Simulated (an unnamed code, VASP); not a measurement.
**GaP in VASP and in the unnamed code**

```
Ga P
1.0
     1.84586    1.06571    6.43081
    -1.84586    1.06571    6.43081
     0.00000   -2.13142    6.43081
Ga P
2 2
Direct
  0.43537 0.43537 0.43537
  0.56463 0.56463 0.56463
  0.05739 0.05739 0.05739
  0.94261 0.94261 0.94261
```

Change from the starting cell: strain -0.0500 x Voigt [1, 1, 0, 0, 0, 0], atoms carried along.

Alike in both runs: task single point; functional PBE; k mesh 9 × 9 × 9; occupations gaussian, width 0.05 eV; no spin polarisation.

|  | VASP | unnamed code |
| --- | --- | --- |
| version | VASP 6.6.1 | unnamed code |
| potentials or method | VASP PAW PBE potentials, release 64 (Ga_d, P) | scalar-relativistic, plane waves, PAW |
| plane-wave cutoff (eV) | 520 | 420 |
| valence electrons in the cell | 36 | 36 |

|  | VASP | unnamed code | unnamed code less VASP |
| --- | --- | --- | --- |
| gap on the k mesh at the Fermi level (eV) | 0.65 | 0.64 | -0.006 |
| least direct gap on the mesh (eV) | 1.40 | 1.39 | -0.010 |
| pressure (GPa) | 9.0 | 9.1 | +0.09 |
| traceless stress, the component that is largest in VASP (GPa) | -6.97 | -6.92 | +0.041 |
| rms of the force components (eV/Å) | 0.325 | 0.319 | -0.0060 |

Atom by atom the forces differ by 0.014 eV/Å (rms over components). With one functional, cell and mesh, what is left measures potentials, basis and numerics.
